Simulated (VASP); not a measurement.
# Nb2PdSe4 (P-4m2) in VASP: a series of runs

Nb2PdSe4 is run at these levels: PBE; tasks: single point.

All numbers are computed with VASP 6.6.1; they aren't measurements. Logs are shortened: lines on timing, memory, paths and dates and some standing lists are left out, and cuts for length are marked.

## 1. The cell of the first run

Symmetry: P-4m2, No. 115, tetragonal system. The conventional cell has a = 4.085 Å, b = 4.085 Å, c = 8.089 Å, α = 90.00°, β = 90.00°, γ = 90.00°. Nb (site symmetry 2mm) has 8 Se at 2.66 to 3.01 Å and 2 Pd at 3.10 Å within 3.5 Å. Within 3.3 Å of Pd (site symmetry -4m2) lie 4 Se at 2.53 Å and 4 Nb at 3.10 Å. Se (site symmetry -4m2) has 4 Nb at 2.66 Å and 8 Se at 2.89 to 3.26 Å within 3.5 Å. Within 3.5 Å of Se (site symmetry -4m2) lie 4 Nb at 2.66 Å and 8 Se at 2.89 to 3.26 Å. Se (site symmetry 2mm) has 2 Pd at 2.53 Å and 4 Nb at 3.01 Å and 4 Se at 3.26 Å within 3.3 Å.

The cell was generated, and may not be a known phase.

## 2. Single point, PBE

INCAR reads:

```
PREC = Accurate
ENCUT = 500
EDIFF = 1E-6
ISMEAR = 0
SIGMA = 0.15
LREAL = F
LASPH = T
NELM = 120
ALGO = Normal
ISIF = 2
LWAVE = F
LCHARG = T
GGA = PE
LELF = T
LVHAR = T
NBANDS = 39
GGA_COMPAT = F
```

KPOINTS reads:

```
regular mesh
0
Gamma
  3 3 2
```

POSCAR reads:

```
Nb2PdSe4
1.0
    4.0846509925      0.0000000000      0.0000000000
    0.0000000000      4.0846509925      0.0000000000
    0.0000000000      0.0000000000      8.0893883996
Nb Pd Se
2 1 4
Direct
    0.5000000000      0.0000000000      0.2884134538
    0.0000000000      0.5000000000      0.7115865462
    0.5000000000      0.5000000000      0.0000000000
    0.5000000000      0.5000000000      0.5000000000
    0.0000000000      0.0000000000      0.5000000000
    0.5000000000      0.0000000000      0.8145926499
    0.0000000000      0.5000000000      0.1854073501
```

Potentials or basis: VASP PAW PBE potentials, release 64 (Nb_sv, Pd, Se).

Run with:

```sh
$ cat potpaw_PBE.64/Nb_sv/POTCAR potpaw_PBE.64/Pd/POTCAR potpaw_PBE.64/Se/POTCAR > POTCAR
$ mpirun -np 1 vasp_std > vasp.out
```

OUTCAR:

```text
PREC = Accurate
   ENCUT = 500
   EDIFF = 1E-6
   ISMEAR = 0
   LREAL = F
   LASPH = T
   NELM = 120
   ISIF = 2
   GGA = PE

 ion  position               nearest neighbor table
   1  0.500  0.000  0.288-   4 2.66   5 2.66   4 2.66   5 2.66   3 3.10   3 3.10
   2  0.000  0.500  0.712-   4 2.66   5 2.66   5 2.66   4 2.66   3 3.10   3 3.10
   3  0.500  0.500  0.000-   6 2.53   7 2.53   6 2.53   7 2.53   1 3.10   1 3.10   2 3.10   2 3.10

   4  0.500  0.500  0.500-   1 2.66   2 2.66   1 2.66   2 2.66
   5  0.000  0.000  0.500-   1 2.66   2 2.66   2 2.66   1 2.66
   6  0.500  0.000  0.815-   3 2.53   3 2.53
   7  0.000  0.500  0.185-   3 2.53   3 2.53

  LATTYP: Found a simple tetragonal cell.
 ALAT       =     4.0846509925
 C/A-ratio  =     1.9804356393

  Lattice vectors:

 A1 = (   4.0846509925,   0.0000000000,   0.0000000000)
 A2 = (   0.0000000000,   4.0846509925,   0.0000000000)
 A3 = (   0.0000000000,   0.0000000000,   8.0893883996)

Analysis of symmetry for initial positions (statically):
=====================================================================
 Subroutine PRICEL returns:
 Original cell was already a primitive cell.

 Routine SETGRP: Setting up the symmetry group for a
 simple tetragonal supercell.

 Subroutine GETGRP returns: Found  8 space group operations
 (whereof  8 operations were pure point group operations)
 out of a pool of 16 trial point group operations.

The static configuration has the point symmetry D_2d.

Analysis of symmetry for dynamics (positions and initial velocities):
=====================================================================
 Subroutine PRICEL returns:
 Original cell was already a primitive cell.

 Routine SETGRP: Setting up the symmetry group for a
 simple tetragonal supercell.

 Subroutine GETGRP returns: Found  8 space group operations
 (whereof  8 operations were pure point group operations)
 out of a pool of 16 trial point group operations.

The dynamic configuration has the point symmetry D_2d.

 Subroutine INISYM returns: Found  8 space group operations
 (whereof  8 operations are pure point group operations),
 and found     1 'primitive' translations

----------------------------------------------------------------------------------------

                                     Primitive cell

[... 83 lines left out ...]
   EDIFFG = 0.1E-04   stopping-criterion for IOM
   NSW    =      0    number of steps for IOM
   IBRION =     -1    ionic relax: 0-MD 1-quasi-New 2-CG
   NFREE  =      0    steps in history (QN), initial steepest desc. (CG)
   ISIF   =      2    stress and relaxation
   ISYM   =      2    0-nonsym 1-usesym 2-fastsym
   POTIM  = 0.5000    time-step for ionic-motion
   TEBEG  =    0.0;   TEEND  =   0.0 temperature during run
   PSTRESS=    0.0 pullay stress
   NELECT =      60.0000    total number of electrons
   NUPDOWN=      -1.0000    fix difference up-down
   EMIN   =  10.00;   EMAX   =-10.00  energy-range for DOS
   EFERMI =   0.00;   METHOD = LEGACY
   ISMEAR =     0;   SIGMA  =   0.15  broadening in eV -4-tet -1-fermi 0-gaus
   EFERMI_NEDOS =   21; number of points for ismear=-14 and -15
   IALGO  =     38    algorithm
   IMIX   =      4    mixing-type and parameters
     AMIX     =   0.40;   BMIX     =  1.00
     AMIX_MAG =   1.60;   BMIX_MAG =  1.00
  volume/ion in A,a.u.               =      19.28       130.11
  Fermi-wavevector in a.u.,A,eV,Ry     =   1.249444  2.361106 21.240187  1.561110
  Thomas-Fermi vector in A             =   2.383484
   LORBIT       =      0    0 simple, 1 ext, 2 COOP (PROOUT), +10 PAW based schemes
   GGA     = PE    functional components
   LHFCALC =     F    Hartree Fock is set to
   AEXX    =    0.0000 exact exchange contribution
   IVDW    =     0    specifies the selected vdW correction
   LEPSILON=     F    determine dielectric tensor
   LRPA    =     F    only Hartree local field effects (RPA)
 non-spin polarized calculation
 Gauss-broadening in eV      SIGMA  =   0.15
  energy-cutoff  :      500.00
  volume of cell :      134.97
 maximum number of plane-waves:      3470
 NGX is ok and might be reduce to    30

 number of electron      60.0000003 magnetization

 Free energy of the ion-electron system (eV)
  ---------------------------------------------------
  ext. energy  EPLUGINS =         0.00000000
  ---------------------------------------------------
  free energy    TOTEN  =       -41.24917791 eV

  energy without entropy =      -41.18191994  energy(sigma->0) =      -41.21554892

 E-fermi :   8.1168     XC(G=0): -11.1349

 val. band max:        8.1114381633   @ k =   0.3333   0.0000   0.0000
 cond. band min:       8.2138759722   @ k =   0.3333   0.0000   0.5000
 fundamental gap:      0.1024378089
 Fermi energy:         8.1167561702

 k-point     1 :       0.0000    0.0000    0.0000
  band No.  band energies     occupation
      1     -47.7233      2.00000
      2     -47.7224      2.00000
      3     -23.8252      2.00000
      4     -23.7997      2.00000
      5     -23.7997      2.00000
      6     -23.7966      2.00000
[... 241 lines left out ...]
     38      11.0930      0.00000
     39      11.1462      0.00000

------------------------ aborting loop because EDIFF is reached ----------------------------------------

  FORCE on cell =-STRESS in cart. coord.  units (eV):
  Direction    XX          YY          ZZ          XY          YZ          ZX
  --------------------------------------------------------------------------------------
  -------------------------------------------------------------------------------------
  Total        0.2155995      0.2155995      0.2521652      0.0000000      0.0000000      0.0000000
  in kB        2.5593674      2.5593674      2.9934370      0.0000000      0.0000000      0.0000000
  external PRESSURE =       2.7040573 kB  Pullay stress =       0.0000000 kB

 VOLUME and BASIS-vectors are now :
 -----------------------------------------------------------------------------
  energy-cutoff  :      500.00
  volume of cell :      134.97
      direct lattice vectors                 reciprocal lattice vectors
     4.084650993  0.000000000  0.000000000     0.244818958  0.000000000  0.000000000
     0.000000000  4.084650993  0.000000000     0.000000000  0.244818958  0.000000000
     0.000000000  0.000000000  8.089388400     0.000000000  0.000000000  0.123618740

 POSITION                                       TOTAL-FORCE (eV/Angst)
 -----------------------------------------------------------------------------------
      2.04233      0.00000      2.33309        -0.000000      0.000000     -0.074562
      0.00000      2.04233      5.75630         0.000000      0.000000      0.074562
      2.04233      2.04233      0.00000         0.000000     -0.000000      0.000000
      2.04233      2.04233      4.04469         0.000000     -0.000000      0.000000
      0.00000      0.00000      4.04469         0.000000      0.000000      0.000000
      2.04233      0.00000      6.58956         0.000000      0.000000     -0.049715
      0.00000      2.04233      1.49983         0.000000      0.000000      0.049715
 -----------------------------------------------------------------------------------
    total drift:                                0.000000      0.000000      0.000000

  FREE ENERGIE OF THE ION-ELECTRON SYSTEM (eV)
  ---------------------------------------------------
  free  energy   TOTEN  =       -41.2491779111 eV

  energy  without entropy=      -41.1819199360  energy(sigma->0) =      -41.21554892
```

stdout:

```text
POSCAR found type information on POSCAR NbPdSe
 POSCAR found :  3 types and       7 ions
 scaLAPACK will be used
 LDA part: xc-table for (Slater+PW92), standard interpolation
 POSCAR, INCAR and KPOINTS ok, starting setup
 FFT: planning ... GRIDC
 FFT: planning ... GRID_SOFT
 FFT: planning ... GRID
 WAVECAR not read
 entering main loop
```

Run time: 38 s. Hardware: 1 thread of Intel Xeon 8481C, shared host; peak memory 0.23 GiB.

Results:

```
Free energy            : -41.2492 eV
Pressure               : 0.3 GPa
Largest force          : 0.075 eV/Å
Band gap on the k mesh : zero (bands 30 and 31 overlap by 0.41 eV)
```

Forces in eV/Å, atoms in the order of the input:
```
Nb   0.000  0.000 -0.075
Nb   0.000  0.000  0.075
Pd   0.000  0.000  0.000
Se   0.000  0.000  0.000
Se   0.000  0.000  0.000
Se   0.000  0.000 -0.050
Se   0.000  0.000  0.050
```

Caveat: the k points lie up to 0.51 Å⁻¹ apart.

## 3. Single point, PBE

This run uses another cell than the first one, of 25.23 Å³/atom.

INCAR reads:

```
SYSTEM = Nb2PdSe4
  ALGO = Normal
  EDIFF = 1E-6
  ENCUT = 500
  GGA = PE
  GGA_COMPAT = .False.
  ISIF = 2
  ISMEAR = 0
  LASPH = .True.
  LCHARG = .False.
  LREAL = .False.
  LWAVE = .False.
  NBANDS = 39
  NELM = 120
  PREC = Accurate
  SIGMA = 0.15
```

KPOINTS reads:

```
k-points
0
Gamma
  3 3 2
  0 0 0
```

POSCAR reads:

```
Nb2PdSe4
1.0
    4.8422113779      0.0000000000      0.0000000000
    0.0000000000      4.8422113779      0.0000000000
    0.0000000000      0.0000000000      7.5327604408
Nb Pd Se
2 1 4
Direct
    0.5000000000      0.5000000000      0.1505034522
    0.5000000000      0.5000000000      0.8494965478
    0.5000000000      0.5000000000      0.5000000000
    0.7550625619      0.0000000000      0.2440118648
    0.2449374381      0.0000000000      0.2440118648
    0.0000000000      0.2449374381      0.7559881352
    0.0000000000      0.7550625619      0.7559881352
```

Potentials or basis: VASP PAW PBE potentials, release 64 (Nb_sv, Pd, Se).

Run with:

```sh
$ cat potpaw_PBE.64/Nb_sv/POTCAR potpaw_PBE.64/Pd/POTCAR potpaw_PBE.64/Se/POTCAR > POTCAR
$ mpirun -np 1 vasp_std > vasp.out
```

Run time: 55 s. Hardware: 1 thread of Intel Xeon 8481C, shared host; peak memory 0.26 GiB.

Results (log left out):

| Quantity | Value |
| --- | --- |
| Free energy | -36.6190 eV |
| Pressure | 0.3 GPa |
| Largest force | 0.065 eV/Å |
| Band gap on the k mesh | zero (bands 30 and 31 overlap by 0.23 eV) |

Forces in eV/Å, atoms in the order of the input:
```
Nb   0.000  0.000 -0.021
Nb   0.000  0.000  0.021
Pd   0.000  0.000  0.000
Se  -0.063  0.000 -0.014
Se   0.063  0.000 -0.014
Se   0.000  0.063  0.014
Se   0.000 -0.063  0.014
```

Stress tensor (GPa, compression positive):
```
0.24 0.00 0.00
0.00 0.24 0.00
0.00 0.00 0.40
```

Levels at points of the mesh, in eV from the Fermi level:
```
           k point  band 28  band 29  band 30  band 31  band 32  band 33
(0.00, 0.00, 0.00)    -1.02    -0.15     0.11     0.11     0.36     2.27
(0.00, 0.00, 0.50)    -0.71    -0.36     0.11     0.14     0.14     0.87
```

Caveat: the k points lie up to 0.43 Å⁻¹ apart.

The gap in the log of VASP goes by the Fermi energy; the results here count the filled bands.